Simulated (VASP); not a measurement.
# I (Fmmm) in VASP: settings compared, part 2 of 2

VASP 6.6.1. The steps go on from the part before.

## 4. Single point, r2SCAN+D4

This run uses another cell than the first one, of 38.94 Å³/atom.

File POSCAR:

```
I
1.0
    0.0000000000      2.3363055349      3.7669253306
    2.2124728986      0.0000000000      3.7669253306
    2.2124728986      2.3363055349      0.0000000000
I
1
Direct
    0.0000000000      0.0000000000      0.0000000000
```

File INCAR.step1:

```
SYSTEM = I
PREC     = Accurate       ! precision mode
ENCUT    = 550            ! plane-wave cutoff, eV
ISMEAR   = 0              ! smearing method
SIGMA    = 0.05           ! smearing width, eV
LREAL    = .False.        ! projectors in reciprocal space
LASPH    = .True.         ! aspherical terms in the spheres
NELM     = 120            ! most SCF steps
NBANDS   = 10             ! bands
GGA      = PE             ! functional
ALGO     = Normal         ! electronic algorithm
EDIFF    = 1E-5           ! SCF threshold, eV
LWAVE    = .True.         ! write WAVECAR
LCHARG   = .False.        ! write CHGCAR
GGA_COMPAT= .False.
```

File INCAR.step2:

```
SYSTEM = I
PREC     = Accurate       ! precision mode
ENCUT    = 550            ! plane-wave cutoff, eV
EDIFF    = 1E-6           ! SCF threshold, eV
ISMEAR   = 0              ! smearing method
SIGMA    = 0.05           ! smearing width, eV
LREAL    = .False.        ! projectors in reciprocal space
LASPH    = .True.         ! aspherical terms in the spheres
NELM     = 120            ! most SCF steps
ALGO     = Normal         ! electronic algorithm
ISIF     = 2              ! what is computed and relaxed
LWAVE    = .False.        ! write WAVECAR
LCHARG   = .True.         ! write CHGCAR
METAGGA  = R2SCAN         ! meta-GGA
LMIXTAU  = .True.       
IVDW     = 13             ! dispersion correction
VDW_S6   = 1.0          
VDW_S8   = 0.6018749    
VDW_A1   = 0.51559235   
VDW_A2   = 5.77342911   
LELF     = .True.         ! ELF
LVHAR    = .True.       
NBANDS   = 10             ! bands
ISTART   = 1            
GGA_COMPAT= .False.
```

File KPOINTS:

```
regular mesh
0
Gamma
  11 11 11
  0 0 0
```

Potentials or basis: VASP PAW PBE potentials, release 64 (I).

Run with:

```
cat potpaw_PBE.64/I/POTCAR > POTCAR
cp INCAR.step1 INCAR
mpirun -np 1 vasp_std > vasp.out
cp INCAR.step2 INCAR
mpirun -np 1 vasp_std > vasp.out
```

OUTCAR:

```text
SYSTEM = I
   PREC = Accurate
   ENCUT = 550
   EDIFF = 1E-6
   ISMEAR = 0
   LREAL = .False.
   LASPH = .True.
   NELM = 120
   ISIF = 2
   METAGGA = R2SCAN
   IVDW = 13
   ISTART = 1

 ion  position               nearest neighbor table
   1  0.000  0.000  0.000-

  LATTYP: Found a face centered orthorhombic cell.
 ALAT       =     4.4249457972
 B/A-ratio  =     1.0559702387
 C/A-ratio  =     1.7025859765

  Lattice vectors:

[... 494 lines left out ...]
     10      17.9317      0.00000

 [... further k-points ...]

------------------------ aborting loop because EDIFF is reached ----------------------------------------

  DFT-D4 for vdW energy calculation

  Edisp (eV):   -0.12844

  FORCE on cell =-STRESS in cart. coord.  units (eV):
  Direction    XX          YY          ZZ          XY          YZ          ZX
  --------------------------------------------------------------------------------------
  -------------------------------------------------------------------------------------
  Total      -0.01950    -0.02121    -0.00270     0.00000     0.00000     0.00000
  in kB      -0.80207    -0.87262    -0.11102     0.00000     0.00000     0.00000
  external pressure =       -0.60 kB  Pullay stress =        0.00 kB

 VOLUME and BASIS-vectors are now :
 -----------------------------------------------------------------------------
  energy-cutoff  :      550.00
  volume of cell :       38.94
      direct lattice vectors                 reciprocal lattice vectors
     0.000000000  2.336305535  3.766925331    -0.225991469  0.214013104  0.132734248
     2.212472899  0.000000000  3.766925331     0.225991469 -0.214013104  0.132734248
     2.212472899  2.336305535  0.000000000     0.225991469  0.214013104 -0.132734248

 POSITION                                       TOTAL-FORCE (eV/Angst)
 -----------------------------------------------------------------------------------
      0.00000      0.00000      0.00000         0.000000      0.000000      0.000000
 -----------------------------------------------------------------------------------
    total drift:                                0.000000      0.000000     -0.000000

  FREE ENERGIE OF THE ION-ELECTRON SYSTEM (eV)
  ---------------------------------------------------
  free  energy   TOTEN  =       -24.5463260351 eV

  energy  without entropy=      -24.5457112530  energy(sigma->0) =      -24.54601864
```

OUTCAR.step1:

```text
SYSTEM = I
   PREC = Accurate
   ENCUT = 550
   ISMEAR = 0
   LREAL = .False.
   LASPH = .True.
[... 531 lines left out ...]
 POSITION                                       TOTAL-FORCE (eV/Angst)
 -----------------------------------------------------------------------------------
      0.00000      0.00000      0.00000        -0.000000     -0.000000      0.000000
 -----------------------------------------------------------------------------------
    total drift:                                0.000000      0.000000     -0.000000

  FREE ENERGIE OF THE ION-ELECTRON SYSTEM (eV)
  ---------------------------------------------------
  free  energy   TOTEN  =        -1.4001330523 eV

  energy  without entropy=       -1.3994287318  energy(sigma->0) =       -1.39978089
```

Wall time 8.7 min (1 thread of AMD EPYC 7R43 (Zen 3), shared host); peak memory 0.22 GiB.

Results:

- Free energy: -24.5463 eV
- Pressure: -0.1 GPa
- Band gap on the k mesh: zero (an odd number of electrons rules out a gap without spin polarisation)
- Dispersion energy per atom: -0.128 eV

Caveat: the PAW data sets were made with another functional, which shifts forces and pressure a little; spin-orbit coupling is left out, which moves the levels of the heavy elements; an odd number of electrons without spin polarisation forces a metal; a magnetic or distorted state may lie lower.

## 5. Relaxation of cell and atoms, PBEsol+D3(BJ)

This run uses another cell than the first one, of 40.55 Å³/atom.

File INCAR:

```
PREC     = Accurate       # precision mode
ENCUT    = 500            # plane-wave cutoff, eV
EDIFF    = 1E-7           # SCF threshold, eV
ISMEAR   = 0              # smearing method
SIGMA    = 0.05           # smearing width, eV
LREAL    = F              # projectors in reciprocal space
LASPH    = T              # aspherical terms in the spheres
NELM     = 120            # most SCF steps
ALGO     = Normal         # electronic algorithm
ISIF     = 3              # what is computed and relaxed
LWAVE    = F              # write WAVECAR
LCHARG   = F              # write CHGCAR
GGA      = PS             # functional
IVDW     = 12             # dispersion correction
IBRION   = 2              # ionic algorithm
NSW      = 80             # ionic steps
EDIFFG   = -0.02          # ionic threshold
GGA_COMPAT= F            
NELMIN   = 4
```

File KPOINTS:

```
regular mesh
0
Gamma
  11 11 11
```

File POSCAR:

```
I
1.0
    0.0000000000      2.3656004400      3.9098401300
    2.1922454700      0.0000000000      3.9098401300
    2.1922454700      2.3656004400      0.0000000000
I
1
Direct
    0.0000000000      0.0000000000      0.0000000000
```

Run with:

```
cat potpaw_PBE.64/I/POTCAR > POTCAR
mpirun -np 1 vasp_std > vasp.out
```

Run time: 8.6 min. Hardware: 1 thread of AMD EPYC 7R43 (Zen 3), shared host; peak memory 0.23 GiB.

The run converged. Its results:

* Free energy: -2.0244 eV
* Relaxed volume: 34.06 Å³/atom
* Relaxed cell: a = 4.148 Å, b = 4.067 Å, c = 3.143 Å, α = 68.88°, β = 66.15°, γ = 44.98°
* Space group after relaxing (to 0.1 Å): Fmmm (No. 69)
* Energy gained by relaxing: 52.2 meV/atom
* Ionic steps: 11
* Pressure after relaxing: 0.0 GPa
* Band gap on the k mesh: zero (an odd number of electrons rules out a gap without spin polarisation)
* Dispersion energy per atom: -0.354 eV

Stress tensor (GPa, compression positive):
```
 0.04  0.00  0.00
 0.00 -0.07  0.00
 0.00  0.00 -0.01
```

The path:
| step | energy change (eV) | largest force (eV/Å) | pressure (GPa) | volume (Å³) |
| --- | --- | --- | --- | --- |
| 1 | 0.0000 | 0.0000 | -2.49 | 40.55 |
| 2 | -0.0212 | 0.0000 | 0.71 | 36.96 |
| 3 | -0.0244 | 0.0000 | -0.27 | 37.84 |
| 4 | -0.0331 | 0.0000 | -0.24 | 36.99 |
| 5 | -0.0509 | 0.0000 | 0.10 | 34.45 |
| 6 | -0.0513 | 0.0000 | 0.38 | 33.52 |
| 7 | -0.0517 | 0.0000 | 0.24 | 33.92 |
| 8 | -0.0515 | 0.0000 | -0.44 | 34.38 |
| 9 | -0.0520 | 0.0000 | -0.04 | 34.11 |
| 10 | -0.0521 | 0.0000 | -0.03 | 34.09 |
| 11 | -0.0522 | 0.0000 | -0.01 | 34.06 |

Final structure:
```xyz
1
Lattice="0.0000 2.2964 3.4549 2.1465 0.0000 3.4549 2.1465 2.2964 0.0000" Properties=species:S:1:pos:R:3 pbc="T T T"
I     2.1465    0.0000    3.4549
```

Levels at points of the mesh, in eV from the Fermi level:
```
           k point  band 2  band 3  band 4  band 5  band 6  band 7
(0.00, 0.00, 0.00)   -1.38    1.08    1.33    5.02    7.59    8.70
```

Caveat: the volume moved by over 15 % at a fixed basis, so the end points are rough; the PAW data sets were made with another functional, which shifts forces and pressure a little; spin-orbit coupling is left out, which moves the levels of the heavy elements; an odd number of electrons without spin polarisation forces a metal; a magnetic or distorted state may lie lower.

## 6. Relaxation of cell and atoms, PBEsol

This run uses another cell than the first one, of 40.55 Å³/atom.

File INCAR:

```
SYSTEM = I
PREC = Accurate
ENCUT = 500
EDIFF = 1E-7
ISMEAR = 0
SIGMA = 0.05
LREAL = .False.
LASPH = .True.
NELM = 120
ALGO = Normal
ISIF = 3
LWAVE = .False.
LCHARG = .False.
GGA = PS
IBRION = 2
NSW = 80
EDIFFG = -0.02
GGA_COMPAT = .False.
NELMIN = 4
```

File KPOINTS:

```
Automatic mesh
0
Gamma
  11 11 11
  0 0 0
```

POSCAR is that of step 5.

Potentials or basis: VASP PAW PBE potentials, release 64 (I).

Run with:

```
cat potpaw_PBE.64/I/POTCAR > POTCAR
mpirun -np 1 vasp_std > vasp.out
```

Run time: 6.2 min. Hardware: 1 thread of AMD EPYC 7R43 (Zen 3), shared host; peak memory 0.2 GiB.

The run converged. Its results:

| Quantity | Value |
| --- | --- |
| Free energy | -1.6842 eV |
| Relaxed volume | 37.37 Å³/atom |
| Relaxed cell | a = 4.383 Å, b = 4.296 Å, c = 3.177 Å, α = 69.99°, β = 67.08°, γ = 42.92° |
| Space group after relaxing (to 0.1 Å) | Fmmm (No. 69) |
| Energy gained by relaxing | 9.9 meV/atom |
| Ionic steps | 7 |
| Pressure after relaxing | 0.0 GPa |
| Band gap on the k mesh | zero (an odd number of electrons rules out a gap without spin polarisation) |

Stress tensor (GPa, compression positive):
```
 0.07  0.00  0.00
 0.00 -0.08  0.00
 0.00  0.00 -0.02
```

Step by step:
```
step  energy change (eV)  largest force (eV/Å)  pressure (GPa)  volume (Å³)
   1              0.0000                0.0000           -1.30        40.55
   2             -0.0055                0.0000            0.51        38.64
   3             -0.0070                0.0000           -0.11        39.22
   4             -0.0075                0.0000           -0.10        39.03
   5             -0.0088                0.0000           -0.07        38.45
   6             -0.0099                0.0000            0.03        37.28
   7             -0.0099                0.0000           -0.01        37.37
```

Final structure:
```
I
1.0
     0.00000    2.32832    3.71331
     2.16092    0.00000    3.71331
     2.16092    2.32832    0.00000
I
1
Direct
  0.00000 0.00000 0.00000
```

Levels at points of the mesh, in eV from the Fermi level:
```tsv
k point	band 1	band 2	band 3	band 4	band 5	band 6	band 7
(0.00, 0.00, 0.00)	-14.27	-1.84	0.88	1.15	4.48	7.45	8.31
```

Caveat: the PAW data sets were made with another functional, which shifts forces and pressure a little; spin-orbit coupling is left out, which moves the levels of the heavy elements; an odd number of electrons without spin polarisation forces a metal; a magnetic or distorted state may lie lower.

## 7. Summary

| task | level | cell | cutoff (eV) | gap on the mesh (eV) | pressure (GPa) | relaxed volume (Å³/atom) |
| --- | --- | --- | --- | --- | --- | --- |
| single point | PBEsol+D3(BJ) | a = 4.128, b = 4.076, c = 3.143 Å, angles 68.4, 66.6, 45.1°, 1 atom | 500 | none | 0.0 | - |
| single point | PBEsol | a = 4.358, b = 4.306, c = 3.177 Å, angles 69.4, 67.6, 43.0°, 1 atom | 500 | none | 0.0 | - |
| single point | r2SCAN+D4 | a = 4.433, b = 4.369, c = 3.218 Å, angles 69.6, 67.5, 42.9°, 1 atom | 550 | none | -0.1 | - |
| relaxation of cell and atoms | PBEsol+D3(BJ) | relaxed from a = 4.570, b = 4.482, c = 3.225 Å, angles 70.6, 67.7, 41.7°, 1 atom | 500 | none | 0.0 | 34.06 |
| relaxation of cell and atoms | PBEsol | relaxed from a = 4.570, b = 4.482, c = 3.225 Å, angles 70.6, 67.7, 41.7°, 1 atom | 500 | none | 0.0 | 37.37 |

Alike in all rows: potentials or basis VASP PAW PBE potentials, release 64 (I); no spin polarisation; k mesh 11 × 11 × 11; smearing gaussian 0.05 eV.

Caveats: the PAW data sets were made with another functional, which shifts forces and pressure a little; spin-orbit coupling is left out, which moves the levels of the heavy elements; an odd number of electrons without spin polarisation forces a metal; a magnetic or distorted state may lie lower; the volume moved by over 15 % at a fixed basis, so the end points are rough (at least some runs).

Absolute energies hang on the potentials; compare differences alone.
